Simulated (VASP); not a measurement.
# CaBr (P1) in VASP: single point with PBE

Aim: the single point of CaBr with PBE.

Program: VASP 6.6.1. These are calculated values, not measurements. Logs are shortened: lines on timing, memory, paths and dates and some standing lists are left out, and cuts for length are marked.

**1. The cell of the first run**

The typed cell holds 2 atoms: a = 3.935 Å, b = 3.948 Å, c = 4.352 Å, α = 92.97°, β = 86.58°, γ = 119.37°.

**2. Single point, PBE (atoms moved at random and the cell strained at random)**

Input file INCAR:

```
SYSTEM = CaBr
  PREC = Accurate
  ENCUT = 520
  EDIFF = 1E-6
  ISMEAR = 0
  SIGMA = 0.1
  LREAL = .False.
  LASPH = .True.
  NELM = 100
  ALGO = Normal
  ISIF = 2
  LWAVE = .False.
  LCHARG = .False.
  GGA = PE
  NBANDS = 16
```

Input file KPOINTS:

```
regular mesh
0
Gamma
  10 10 8
  0 0 0
```

Input file POSCAR:

```
CaBr
1.0
    3.9335130460      0.0187625372      0.1175106715
   -1.9505076892      3.4311651315     -0.1021760191
    0.1302310200     -0.0555652352      4.3499765300
Ca Br
1 1
Direct
    0.0250188051      0.0212249078      0.0093088421
    0.3083145249      0.6454417622      0.4906911579
```

Potentials or basis: VASP PAW PBE potentials, release 64 (Ca_sv, Br).

Started as:

```bash
$ cat potpaw_PBE.64/Ca_sv/POTCAR potpaw_PBE.64/Br/POTCAR > POTCAR
$ mpirun -np 1 vasp_std > vasp.out
```

OUTCAR:

```text
SYSTEM = CaBr
   PREC = Accurate
   ENCUT = 520
   EDIFF = 1E-6
   ISMEAR = 0
   LREAL = .False.
   LASPH = .True.
   NELM = 100
   ISIF = 2
   GGA = PE

 ion  position               nearest neighbor table
   1  0.025  0.021  0.009-   2 2.96
   2  0.308  0.645  0.491-   1 2.96

  LATTYP: Found a triclinic cell.
 ALAT       =     3.9353126526
 B/A-ratio  =     1.0111685896
 C/A-ratio  =     1.1059553942
 COS(alpha) =     0.0076943883
 COS(beta)  =     0.0596926899
 COS(gamma) =     0.5023553379

  Lattice vectors:

 A1 = (   3.9335130460,   0.0187625372,   0.1175106715)
 A2 = (   1.9830053568,   3.4499276687,   0.0153346524)
 A3 = (   0.1302310200,  -0.0555652352,   4.3499765300)

Analysis of symmetry for initial positions (statically):
=====================================================================
 Subroutine PRICEL returns:
 Original cell was already a primitive cell.

 Routine SETGRP: Setting up the symmetry group for a
 triclinic supercell.

 Subroutine GETGRP returns: Found  1 space group operations
 (whereof  1 operations were pure point group operations)
 out of a pool of  2 trial point group operations.

The static configuration has the point symmetry C_1 .

Analysis of symmetry for dynamics (positions and initial velocities):
=====================================================================
 Subroutine PRICEL returns:
 Original cell was already a primitive cell.

 Routine SETGRP: Setting up the symmetry group for a
 triclinic supercell.

 Subroutine GETGRP returns: Found  1 space group operations
 (whereof  1 operations were pure point group operations)
 out of a pool of  2 trial point group operations.

The dynamic configuration has the point symmetry C_1 .

 Subroutine INISYM returns: Found  1 space group operations
 (whereof  1 operations are pure point group operations),
 and found     1 'primitive' translations

----------------------------------------------------------------------------------------

                                     Primitive cell

  volume of cell :      58.8064

  direct lattice vectors                    reciprocal lattice vectors
     3.933513046  0.018762537  0.117510671     0.253710485  0.144054907 -0.005755555
    -1.950507689  3.431165131 -0.102176019    -0.001498919  0.290706018  0.003758263
     0.130231020 -0.055565235  4.349976530    -0.006888967  0.002936842  0.230130056

  length of vectors
     3.935312653  3.948140619  4.352280256     0.291811502  0.290734174  0.230251874

  position of ions in fractional coordinates (direct lattice)
     0.025018805  0.021224908  0.009308842
     0.308314525  0.645441762  0.490691158

  ion indices of the primitive-cell ions
   primitive index   ion index
                 1           1
                 2           2

----------------------------------------------------------------------------------------

 KPOINTS: regular mesh

Automatic generation of k-mesh.
 Grid dimensions read from file:
 generate k-points for:   10   10    8

 Generating k-lattice:

  Cartesian coordinates                     Fractional coordinates (reciprocal lattice)
     0.025371049  0.014405491 -0.000575556     0.100000000 -0.000000000  0.000000000
    -0.000149892  0.029070602  0.000375826    -0.000000000  0.100000000  0.000000000
    -0.000861121  0.000367105  0.028766257     0.000000000 -0.000000000  0.125000000

  Length of vectors
     0.029181150  0.029073417  0.028781484

  Shift w.r.t. Gamma in fractional coordinates (k-lattice)
     0.000000000  0.000000000  0.000000000

 Subroutine IBZKPT returns following result:
 ===========================================

 Found    404 irreducible k-points:

 Following reciprocal coordinates:
            Coordinates               Weight
  0.000000  0.000000  0.000000      1.000000
  0.100000 -0.000000  0.000000      2.000000
  0.200000 -0.000000  0.000000      2.000000
  0.300000 -0.000000 -0.000000      2.000000
  0.400000  0.000000  0.000000      2.000000
  0.500000 -0.000000  0.000000      1.000000
[... 16 lines left out ...]
 -0.400000  0.200000  0.000000      2.000000
 -0.300000  0.200000  0.000000      2.000000
 [... further k-points ...]
   k-points           NKPTS =    404   k-points in BZ     NKDIM =    404   number of bands    NBANDS=     16
   number of dos      NEDOS =    301   number of ions     NIONS =      2
   total plane-waves  NPLWV =  28800
   dimension x,y,z NGX =    30 NGY =   30 NGZ =   32
   dimension x,y,z NGXF=    60 NGYF=   60 NGZF=   64
   ions per type =               1   1
   NGX,Y,Z   is equivalent  to a cutoff of  12.67, 12.63, 12.22 a.u.
   NGXF,Y,Z  is equivalent  to a cutoff of  25.35, 25.26, 24.45 a.u.
 SYSTEM =  CaBr
   PREC   = accura    normal or accurate (medium, high low for compatibility)
   ISTART =      0    job   : 0-new  1-cont  2-samecut
   ICHARG =      2    charge: 1-file 2-atom 10-const
   ISPIN  =      1    spin polarized calculation?
   LNONCOLLINEAR =      F non collinear calculations
   LSORBIT =      F    spin-orbit coupling
   LASPH  =      T    aspherical Exc in radial PAW
   ENCUT  =  520.0 eV  38.22 Ry    6.18 a.u.   7.32  7.34  8.09*2*pi/ulx,y,z
   NELM   =    100;   NELMIN=  2; NELMDL= -5     # of ELM steps
   EDIFF  = 0.1E-05   stopping-criterion for ELM
   LREAL  =      F    real-space projection
   EDIFFG = 0.1E-04   stopping-criterion for IOM
   NSW    =      0    number of steps for IOM
   IBRION =     -1    ionic relax: 0-MD 1-quasi-New 2-CG
   NFREE  =      0    steps in history (QN), initial steepest desc. (CG)
   ISIF   =      2    stress and relaxation
   ISYM   =      2    0-nonsym 1-usesym 2-fastsym
   POTIM  = 0.5000    time-step for ionic-motion
   TEBEG  =    0.0;   TEEND  =   0.0 temperature during run
   PSTRESS=    0.0 pullay stress
   NELECT =      17.0000    total number of electrons
   NUPDOWN=      -1.0000    fix difference up-down
   EMIN   =  10.00;   EMAX   =-10.00  energy-range for DOS
   EFERMI =   0.00;   METHOD = LEGACY
   ISMEAR =     0;   SIGMA  =   0.10  broadening in eV -4-tet -1-fermi 0-gaus
   EFERMI_NEDOS =   21; number of points for ismear=-14 and -15
   IALGO  =     38    algorithm
   IMIX   =      4    mixing-type and parameters
     AMIX     =   0.40;   BMIX     =  1.00
     AMIX_MAG =   1.60;   BMIX_MAG =  1.00
  volume/ion in A,a.u.               =      29.40       198.42
  Fermi-wavevector in a.u.,A,eV,Ry     =   1.082471  2.045573 15.942531  1.171743
  Thomas-Fermi vector in A             =   2.218513
   LORBIT       =      0    0 simple, 1 ext, 2 COOP (PROOUT), +10 PAW based schemes
   GGA     = PE    functional components
   LHFCALC =     F    Hartree Fock is set to
   AEXX    =    0.0000 exact exchange contribution
   IVDW    =     0    specifies the selected vdW correction
   LEPSILON=     F    determine dielectric tensor
   LRPA    =     F    only Hartree local field effects (RPA)
 non-spin polarized calculation
 Gauss-broadening in eV      SIGMA  =   0.10
  energy-cutoff  :      520.00
  volume of cell :       58.81
 maximum number of plane-waves:      1606
 NGX is ok and might be reduce to    30
   NGX = 15   NGY = 15   NGZ = 17

 number of electron      16.9999998 magnetization

 Free energy of the ion-electron system (eV)
  ---------------------------------------------------
  ext. energy  EPLUGINS =         0.00000000
  ---------------------------------------------------
  free energy    TOTEN  =        -6.00919099 eV

  energy without entropy =       -5.99172354  energy(sigma->0) =       -6.00045726

 E-fermi :   4.5654     XC(G=0):  -8.7217

 val. band max:        4.5645830962   @ k =  -0.3000   0.0000   0.2500
 cond. band min:       4.5678524107   @ k =  -0.1000   0.5000   0.2500
 fundamental gap:      0.0032693145
 Fermi energy:         4.5653962437

 k-point     1 :       0.0000    0.0000    0.0000
  band No.  band energies     occupation
      1     -37.8999      2.00000
      2     -18.9695      2.00000
      3     -18.8616      2.00000
      4     -18.8412      2.00000
      5     -13.0465      2.00000
      6      -0.9982      2.00000
[... 8 lines left out ...]
     15      10.2734      0.00000
     16      11.0113      0.00000

 k-point     2 :       0.1000   -0.0000    0.0000
  band No.  band energies     occupation
      1     -37.8992      2.00000
      2     -18.9679      2.00000
      3     -18.8666      2.00000
      4     -18.8498      2.00000
      5     -13.0164      2.00000
      6      -0.9896      2.00000
[... 8 lines left out ...]
     15      10.0422      0.00000
     16      11.2052      0.00000

 k-point     3 :       0.2000   -0.0000    0.0000
  band No.  band energies     occupation
      1     -37.8971      2.00000
      2     -18.9638      2.00000
      3     -18.8885      2.00000
      4     -18.8629      2.00000
      5     -12.9366      2.00000
      6      -1.0525      2.00000
[... 8 lines left out ...]
     15       9.8815      0.00000
     16      11.2274      0.00000

 k-point     4 :       0.3000   -0.0000   -0.0000
  band No.  band energies     occupation
      1     -37.8945      2.00000
      2     -18.9588      2.00000
      3     -18.9220      2.00000
      4     -18.8722      2.00000
      5     -12.8357      2.00000
      6      -1.6526      2.00000
[... 8 lines left out ...]
     15       9.9149      0.00000
     16      11.0994      0.00000

 k-point     5 :       0.4000    0.0000    0.0000
  band No.  band energies     occupation
      1     -37.8924      2.00000
      2     -18.9563      2.00000
      3     -18.9480      2.00000
      4     -18.8788      2.00000
      5     -12.7520      2.00000
      6      -2.0809      2.00000
[... 8 lines left out ...]
     15       9.4627      0.00000
     16      11.1575      0.00000

 k-point     6 :       0.5000   -0.0000    0.0000
  band No.  band energies     occupation
      1     -37.8916      2.00000
      2     -18.9620      2.00000
      3     -18.9512      2.00000
      4     -18.8812      2.00000
      5     -12.7194      2.00000
      6      -2.2326      2.00000
[... 8 lines left out ...]
     15       8.9725      0.00000
     16      11.2158      0.00000

 k-point     7 :       0.0000    0.1000    0.0000
  band No.  band energies     occupation
      1     -37.8992      2.00000
      2     -18.9678      2.00000
      3     -18.8736      2.00000
      4     -18.8435      2.00000
      5     -13.0141      2.00000
      6      -1.0024      2.00000
[... 8 lines left out ...]
     15      10.2583      0.00000
     16      11.0923      0.00000

 k-point     8 :       0.1000    0.1000    0.0000
  band No.  band energies     occupation
      1     -37.8978      2.00000
      2     -18.9648      2.00000
      3     -18.8889      2.00000
      4     -18.8522      2.00000
      5     -12.9597      2.00000
      6      -0.9996      2.00000
[... 8 lines left out ...]
     15      10.0123      0.00000
     16      11.2766      0.00000

 k-point     9 :       0.2000    0.1000    0.0000
  band No.  band energies     occupation
      1     -37.8954      2.00000
      2     -18.9602      2.00000
      3     -18.9134      2.00000
      4     -18.8665      2.00000
      5     -12.8694      2.00000
      6      -1.4100      2.00000
[... 8 lines left out ...]
     15       9.9899      0.00000
     16      11.0057      0.00000
[... 172 lines left out ...]
 k-point    19 :       0.2000    0.2000    0.0000
  band No.  band energies     occupation
      1     -37.8934      2.00000
      2     -18.9557      2.00000
      3     -18.9390      2.00000
      4     -18.8774      2.00000
      5     -12.7805      2.00000
      6      -1.7599      2.00000
[... 8 lines left out ...]
     15      10.0457      0.00000
     16      10.7874      0.00000

 k-point    20 :       0.3000    0.2000   -0.0000
  band No.  band energies     occupation
      1     -37.8916      2.00000
      2     -18.9531      2.00000
      3     -18.9477      2.00000
      4     -18.8960      2.00000
      5     -12.7116      2.00000
      6      -1.9424      2.00000
[... 8 lines left out ...]
     15       9.7963      0.00000
     16      10.8886      0.00000

 k-point    21 :       0.4000    0.2000   -0.0000
  band No.  band energies     occupation
      1     -37.8909      2.00000
      2     -18.9531      2.00000
      3     -18.9466      2.00000
      4     -18.9071      2.00000
      5     -12.6839      2.00000
      6      -2.0040      2.00000
[... 8 lines left out ...]
     15       9.3243      0.00000
     16      10.9127      0.00000

 k-point    22 :       0.5000    0.2000    0.0000
  band No.  band energies     occupation
      1     -37.8914      2.00000
      2     -18.9534      2.00000
      3     -18.9395      2.00000
      4     -18.9053      2.00000
      5     -12.7087      2.00000
      6      -1.9448      2.00000
[... 8 lines left out ...]
     15       9.5457      0.00000
     16      10.8776      0.00000

 k-point    23 :      -0.4000    0.2000    0.0000
  band No.  band energies     occupation
      1     -37.8931      2.00000
      2     -18.9562      2.00000
      3     -18.9256      2.00000
      4     -18.8925      2.00000
      5     -12.7759      2.00000
      6      -1.7473      2.00000
[... 8 lines left out ...]
     15       9.7899      0.00000
     16      10.7915      0.00000

 k-point    24 :      -0.3000    0.2000    0.0000
  band No.  band energies     occupation
      1     -37.8952      2.00000
      2     -18.9602      2.00000
      3     -18.9076      2.00000
      4     -18.8762      2.00000
      5     -12.8587      2.00000
      6      -1.4259      2.00000
[... 8 lines left out ...]
     15       9.8982      0.00000
     16      10.9242      0.00000

 [... further k-points ...]
[... 5 lines left out ...]
  --------------------------------------------------------------------------------------
  -------------------------------------------------------------------------------------
  Total       -0.0065198      0.0152820      0.4931905     -0.0423575      0.2982146     -0.2206839
  in kB       -0.1776312      0.4163582     13.4369410     -1.1540281      8.1248362     -6.0125169
  external PRESSURE =       4.5585560 kB  Pullay stress =       0.0000000 kB

 VOLUME and BASIS-vectors are now :
 -----------------------------------------------------------------------------
  energy-cutoff  :      520.00
  volume of cell :       58.81
      direct lattice vectors                 reciprocal lattice vectors
     3.933513046  0.018762537  0.117510671     0.253710485  0.144054907 -0.005755555
    -1.950507689  3.431165131 -0.102176019    -0.001498919  0.290706018  0.003758263
     0.130231020 -0.055565235  4.349976530    -0.006888967  0.002936842  0.230130056

 POSITION                                       TOTAL-FORCE (eV/Angst)
 -----------------------------------------------------------------------------------
      0.05822      0.07278      0.04126        -0.060279     -0.148607     -0.133247
      0.01772      2.19314      2.10478         0.060279      0.148607      0.133247
 -----------------------------------------------------------------------------------
    total drift:                                0.000054     -0.000148     -0.000014

  FREE ENERGIE OF THE ION-ELECTRON SYSTEM (eV)
  ---------------------------------------------------
  free  energy   TOTEN  =        -6.0091909933 eV

  energy  without entropy=       -5.9917235366  energy(sigma->0) =       -6.00045726
```

It took 1.9 min on 1 thread of Intel Xeon 6975P-C (Granite Rapids), shared host; peak memory 0.49 GiB.

Results:

* Free energy: -6.0092 eV
* Pressure: 0.5 GPa
* Largest force: 0.209 eV/Å

Forces in eV/Å, atoms in the order of the input:
```
Ca  -0.060 -0.149 -0.133
Br   0.060  0.149  0.133
```

Stress tensor (GPa, compression positive):
```
-0.02 -0.12 -0.60
-0.12  0.04  0.81
-0.60  0.81  1.34
```

Caveat: the cell differs from its parent crystal (atoms moved at random and the cell strained at random); an odd number of electrons without spin polarisation forces a metal; a magnetic or distorted state may lie lower.
